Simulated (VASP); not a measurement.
# Cs (R-3m) in VASP: single point with PBEsol

Aim: the single point of Cs with PBEsol.

Program: VASP 6.6.1. These are calculated values, not measurements. Logs are shortened: lines on timing, memory, paths and dates and some standing lists are left out, and cuts for length are marked.

**1. The cell of the first run**

It takes space group R-3m (No. 166, trigonal). The conventional cell has a = 8.416 Å, b = 8.416 Å, c = 5.250 Å, α = 90.00°, β = 90.00°, γ = 120.00°.

**2. Single point, PBEsol**

INCAR

```
ALGO     = Fast           # electronic algorithm
EDIFF    = 1E-6           # SCF threshold, eV
ENCUT    = 520            # plane-wave cutoff, eV
GGA      = PS             # functional
ISIF     = 2              # what is computed and relaxed
ISMEAR   = 0              # smearing method
LASPH    = T              # aspherical terms in the spheres
LCHARG   = T              # write CHGCAR
LELF     = T              # ELF
LREAL    = F              # projectors in reciprocal space
LVHAR    = T            
LWAVE    = F              # write WAVECAR
NBANDS   = 10             # bands
NELM     = 60             # most SCF steps
PREC     = Accurate       # precision mode
SIGMA    = 0.1            # smearing width, eV
```

KPOINTS

```
k-points
0
Gamma
  15 15 15
```

POSCAR

```
Cs
1.0
    4.2081111125      2.4295540836      1.7498508699
   -4.2081111125      2.4295540836      1.7498508699
    0.0000000000     -4.8591081672      1.7498508699
Cs
1
Direct
    0.5000000000      0.5000000000      0.5000000000
```

Potentials or basis: VASP PAW PBE potentials, release 64 (Cs_sv).

Launch:

```console
cat potpaw_PBE.64/Cs_sv/POTCAR > POTCAR
mpirun -np 1 vasp_std > vasp.out
```

OUTCAR:

```text
EDIFF = 1E-6
   ENCUT = 520
   GGA = PS
   ISIF = 2
   ISMEAR = 0
   LASPH = T
   LREAL = F
   NELM = 60
   PREC = Accurate

 ion  position               nearest neighbor table
   1  0.500  0.500  0.500-

  LATTYP: Found a trigonal (rhomboedric) cell.
 ALAT       =     5.1645822916
 COS(alpha) =    -0.3278040507

  Lattice vectors:

 A1 = (   4.2081111125,   2.4295540836,   1.7498508699)
 A2 = (  -4.2081111125,   2.4295540836,   1.7498508699)
 A3 = (   0.0000000000,  -4.8591081672,   1.7498508699)

Analysis of symmetry for initial positions (statically):
=====================================================================
 Subroutine PRICEL returns:
 Original cell was already a primitive cell.

 Routine SETGRP: Setting up the symmetry group for a
 trigonal (rhombohedral) supercell.

 Subroutine GETGRP returns: Found 12 space group operations
 (whereof 12 operations were pure point group operations)
 out of a pool of 12 trial point group operations.

The static configuration has the point symmetry D_3d.

Analysis of symmetry for dynamics (positions and initial velocities):
=====================================================================
 Subroutine PRICEL returns:
 Original cell was already a primitive cell.

 Routine SETGRP: Setting up the symmetry group for a
 trigonal (rhombohedral) supercell.

 Subroutine GETGRP returns: Found 12 space group operations
 (whereof 12 operations were pure point group operations)
 out of a pool of 12 trial point group operations.

The dynamic configuration has the point symmetry D_3d.

 Subroutine INISYM returns: Found 12 space group operations
 (whereof 12 operations are pure point group operations),
 and found     1 'primitive' translations

----------------------------------------------------------------------------------------

                                     Primitive cell

  volume of cell :     107.3411

  direct lattice vectors                    reciprocal lattice vectors
     4.208111113  2.429554084  1.749850870     0.118818155  0.068599694  0.190492424
    -4.208111113  2.429554084  1.749850870    -0.118818155  0.068599694  0.190492424
     0.000000000 -4.859108167  1.749850870     0.000000000 -0.137199388  0.190492424

  length of vectors
     5.164582292  5.164582292  5.164582292     0.234757397  0.234757397  0.234757397

  position of ions in fractional coordinates (direct lattice)
     0.500000000  0.500000000  0.500000000

  ion indices of the primitive-cell ions
   primitive index   ion index
                 1           1

----------------------------------------------------------------------------------------

 KPOINTS: k-points

Automatic generation of k-mesh.
 Grid dimensions read from file:
 generate k-points for:   15   15   15

 Generating k-lattice:

  Cartesian coordinates                     Fractional coordinates (reciprocal lattice)
     0.007921210  0.004573313  0.012699495     0.066666667  0.000000000  0.000000000
    -0.007921210  0.004573313  0.012699495     0.000000000  0.066666667  0.000000000
     0.000000000 -0.009146626  0.012699495     0.000000000  0.000000000  0.066666667

  Length of vectors
     0.015650493  0.015650493  0.015650493

  Shift w.r.t. Gamma in fractional coordinates (k-lattice)
     0.000000000  0.000000000  0.000000000

 Subroutine IBZKPT returns following result:
 ===========================================

 Found    344 irreducible k-points:

 Following reciprocal coordinates:
            Coordinates               Weight
  0.000000  0.000000  0.000000      1.000000
  0.066667 -0.000000  0.000000      6.000000
  0.133333  0.000000  0.000000      6.000000
  0.200000 -0.000000 -0.000000      6.000000
  0.266667  0.000000  0.000000      6.000000
  0.333333 -0.000000 -0.000000      6.000000
[... 16 lines left out ...]
  0.133333  0.133333  0.000000      6.000000
  0.200000  0.133333 -0.000000     12.000000
 [... further k-points ...]
   k-points           NKPTS =    344   k-points in BZ     NKDIM =    344   number of bands    NBANDS=     10
   number of dos      NEDOS =    301   number of ions     NIONS =      1
   total plane-waves  NPLWV =  64000
   dimension x,y,z NGX =    40 NGY =   40 NGZ =   40
   dimension x,y,z NGXF=    80 NGYF=   80 NGZF=   80
   ions per type =               1
   NGX,Y,Z   is equivalent  to a cutoff of  12.88, 12.88, 12.88 a.u.
   NGXF,Y,Z  is equivalent  to a cutoff of  25.75, 25.75, 25.75 a.u.
 SYSTEM =  unknown system
   PREC   = accura    normal or accurate (medium, high low for compatibility)
   ISTART =      0    job   : 0-new  1-cont  2-samecut
   ICHARG =      2    charge: 1-file 2-atom 10-const
   ISPIN  =      1    spin polarized calculation?
   LNONCOLLINEAR =      F non collinear calculations
   LSORBIT =      F    spin-orbit coupling
   LASPH  =      T    aspherical Exc in radial PAW
   ENCUT  =  520.0 eV  38.22 Ry    6.18 a.u.   9.60  9.60  9.60*2*pi/ulx,y,z
   NELM   =     60;   NELMIN=  2; NELMDL= -5     # of ELM steps
   EDIFF  = 0.1E-05   stopping-criterion for ELM
   LREAL  =      F    real-space projection
[... 7 lines left out ...]
   TEBEG  =    0.0;   TEEND  =   0.0 temperature during run
   PSTRESS=    0.0 pullay stress
   NELECT =       9.0000    total number of electrons
   NUPDOWN=      -1.0000    fix difference up-down
   EMIN   =  10.00;   EMAX   =-10.00  energy-range for DOS
   EFERMI =   0.00;   METHOD = LEGACY
   ISMEAR =     0;   SIGMA  =   0.10  broadening in eV -4-tet -1-fermi 0-gaus
   EFERMI_NEDOS =   21; number of points for ismear=-14 and -15
   IALGO  =     68    algorithm
   IMIX   =      4    mixing-type and parameters
     AMIX     =   0.40;   BMIX     =  1.00
     AMIX_MAG =   1.60;   BMIX_MAG =  1.00
  volume/ion in A,a.u.               =     107.34       724.37
  Fermi-wavevector in a.u.,A,eV,Ry     =   0.716529  1.354043  6.985415  0.513414
  Thomas-Fermi vector in A             =   1.804973
   LORBIT       =      0    0 simple, 1 ext, 2 COOP (PROOUT), +10 PAW based schemes
   GGA     = PS    functional components
   LHFCALC =     F    Hartree Fock is set to
   AEXX    =    0.0000 exact exchange contribution
   IVDW    =     0    specifies the selected vdW correction
   LEPSILON=     F    determine dielectric tensor
   LRPA    =     F    only Hartree local field effects (RPA)
 non-spin polarized calculation
 RMM-DIIS sequential band-by-band and
 Gauss-broadening in eV      SIGMA  =   0.10
  energy-cutoff  :      520.00
  volume of cell :      107.34
 maximum number of plane-waves:      2911
   NGX = 19   NGY = 19   NGZ = 19

 number of electron       8.9999999 magnetization

 Free energy of the ion-electron system (eV)
  ---------------------------------------------------
  ext. energy  EPLUGINS =         0.00000000
  ---------------------------------------------------
  free energy    TOTEN  =        -0.94505541 eV

  energy without entropy =       -0.93871958  energy(sigma->0) =       -0.94188749

 E-fermi :   0.5537     XC(G=0):  -5.6592

 val. band max:        0.5515851595   @ k =  -0.0667   0.4667   0.0667
 cond. band min:       0.5541084918   @ k =  -0.4667   0.3333   0.2000
 fundamental gap:      0.0025233324
 Fermi energy:         0.5536970662

 k-point     1 :       0.0000    0.0000    0.0000
  band No.  band energies     occupation
      1     -23.2607      2.00000
      2      -9.9712      2.00000
      3      -9.9667      2.00000
      4      -9.9667      2.00000
      5      -1.2091      2.00000
      6       3.0545      0.00000
      7       3.0545      0.00000
      8       3.1417      0.00000
      9       4.0151      0.00000
     10       4.0151      0.00000

 k-point     2 :       0.0667   -0.0000    0.0000
  band No.  band energies     occupation
      1     -23.2603      2.00000
      2      -9.9778      2.00000
      3      -9.9702      2.00000
      4      -9.9668      2.00000
      5      -1.1566      2.00000
      6       2.9977      0.00000
      7       3.0195      0.00000
      8       3.1769      0.00000
      9       3.9217      0.00000
     10       4.0054      0.00000

 k-point     3 :       0.1333    0.0000    0.0000
  band No.  band energies     occupation
      1     -23.2593      2.00000
      2      -9.9991      2.00000
      3      -9.9773      2.00000
      4      -9.9669      2.00000
      5      -1.0028      2.00000
      6       2.8358      0.00000
      7       2.8531      0.00000
      8       3.3257      0.00000
      9       3.8142      0.00000
     10       3.9899      0.00000

 k-point     4 :       0.2000   -0.0000   -0.0000
  band No.  band energies     occupation
      1     -23.2576      2.00000
      2     -10.0306      2.00000
      3      -9.9872      2.00000
      4      -9.9671      2.00000
      5      -0.7589      2.00000
      6       2.5275      0.00000
      7       2.6715      0.00000
      8       3.5818      0.00000
      9       3.8281      0.00000
     10       3.9954      0.00000
[... 222 lines left out ...]
 k-point    22 :      -0.0667    0.0667    0.0000
  band No.  band energies     occupation
      1     -23.2603      2.00000
      2      -9.9749      2.00000
      3      -9.9725      2.00000
      4      -9.9680      2.00000
      5      -1.1552      2.00000
      6       3.0139      0.00000
      7       3.0838      0.00000
      8       3.1087      0.00000
      9       3.8964      0.00000
     10       4.0004      0.00000

 k-point    23 :       0.1333    0.1333    0.0000
  band No.  band energies     occupation
      1     -23.2569      2.00000
      2     -10.0416      2.00000
      3      -9.9894      2.00000
      4      -9.9744      2.00000
      5      -0.6213      2.00000
      6       2.4162      0.00000
      7       2.5458      0.00000
      8       3.6707      0.00000
      9       3.7360      0.00000
     10       4.2327      0.00000

 k-point    24 :       0.2000    0.1333   -0.0000
  band No.  band energies     occupation
      1     -23.2552      2.00000
      2     -10.0690      2.00000
      3     -10.0026      2.00000
      4      -9.9766      2.00000
      5      -0.3139      2.00000
      6       2.1462      0.00000
      7       2.3799      0.00000
      8       3.7082      0.00000
      9       4.0514      0.00000
     10       4.3411      0.00000

 [... further k-points ...]

------------------------ aborting loop because EDIFF is reached ----------------------------------------

  FORCE on cell =-STRESS in cart. coord.  units (eV):
  Direction    XX          YY          ZZ          XY          YZ          ZX
  --------------------------------------------------------------------------------------
  -------------------------------------------------------------------------------------
  Total        0.0167358      0.0167358     -0.0236926      0.0000000      0.0000000      0.0000000
  in kB        0.2497989      0.2497989     -0.3536369      0.0000000      0.0000000      0.0000000
  external PRESSURE =       0.0486536 kB  Pullay stress =       0.0000000 kB

 VOLUME and BASIS-vectors are now :
 -----------------------------------------------------------------------------
  energy-cutoff  :      520.00
  volume of cell :      107.34
      direct lattice vectors                 reciprocal lattice vectors
     4.208111113  2.429554084  1.749850870     0.118818155  0.068599694  0.190492424
    -4.208111113  2.429554084  1.749850870    -0.118818155  0.068599694  0.190492424
     0.000000000 -4.859108167  1.749850870     0.000000000 -0.137199388  0.190492424

 POSITION                                       TOTAL-FORCE (eV/Angst)
 -----------------------------------------------------------------------------------
      0.00000      0.00000      2.62478        -0.000000      0.000000     -0.000000
 -----------------------------------------------------------------------------------
    total drift:                                0.000000      0.000000     -0.000000

  FREE ENERGIE OF THE ION-ELECTRON SYSTEM (eV)
  ---------------------------------------------------
  free  energy   TOTEN  =        -0.9450554074 eV

  energy  without entropy=       -0.9387195770  energy(sigma->0) =       -0.94188749
```

It took 4.5 min on 1 thread of Intel Xeon 6975P-C (Granite Rapids), shared host; peak memory 0.49 GiB.

Results:

- Free energy: -0.9451 eV
- Pressure: 0.0 GPa
- Band gap on the k mesh: zero (an odd number of electrons rules out a gap without spin polarisation)

Levels at points of the mesh, in eV from the Fermi level:
| k point | band 1 | band 2 | band 3 | band 4 | band 5 | band 6 | band 7 | band 8 |
| --- | --- | --- | --- | --- | --- | --- | --- | --- |
| (0.00, 0.00, 0.00) | -23.81 | -10.52 | -10.52 | -10.52 | -1.76 | 2.50 | 2.50 | 2.59 |

Caveat: the PAW data sets were made with another functional, which shifts forces and pressure a little; spin-orbit coupling is left out, which moves the levels of the heavy elements.
